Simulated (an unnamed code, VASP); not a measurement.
# Re: VASP beside the unnamed code

```
Re
1.0
     2.76080    0.00000    0.00000
    -1.38040    2.39092    0.00000
     0.00000    0.00000    4.45820
Re
2
Direct
  0.66667 0.33333 0.75000
  0.33333 0.66667 0.25000
```

Alike in both runs: task relaxation of cell and atoms; functional LDA; k mesh 11 × 11 × 6; occupations fermi-dirac, width 0.05 eV; no spin polarisation.

|  | VASP | unnamed code |
| --- | --- | --- |
| version | VASP 6.6.1 | unnamed code |
| potentials or method | VASP PAW LDA potentials, release 64 (Re) | unnamed-code PAW |
| plane-wave cutoff (eV) | 600 | 420 |
| valence electrons in the cell | 14 | 30 |

```csv
,VASP,unnamed code,unnamed code less VASP
relaxed volume (Å³/atom),14.39,14.33,-0.058
relaxed length of the cell vector where the two differ most in proportion (Å),2.741,2.737,-0.0041
```

LDA's correlation is that of Perdew and Zunger in VASP and of Perdew and Wang (1992) in the unnamed code. VASP's potentials hold 14 valence electrons a cell and the unnamed code's 30, so a difference there can come from the potentials and not from the codes.

Neither program's run includes spin-orbit coupling. Noted on the unnamed code's run: the plane-wave basis is chosen anew once the cell has moved, so the energies of steps on either side of that aren't comparable.

Time and hardware:

|  | VASP | unnamed code |
| --- | --- | --- |
| wall time | not given | 8.5 s |
| run on | 1 core | 2 threads |
| processor | Intel Xeon 8259CL | Intel Xeon at 2.5 GHz (Skylake/Cascade Lake) |
| launch command | `mpirun -np 1 vasp_std > vasp.out` | `dft run input.yaml --threads 2 --pin off --max-ram 5632MiB --backend cpu --events-out ev --progress --plain --runs-dir out` |

Each run was timed once on a host shared with other jobs, which can slow it. The unnamed code's time covers its whole relaxation, of 5 steps. The unnamed code was a development build.
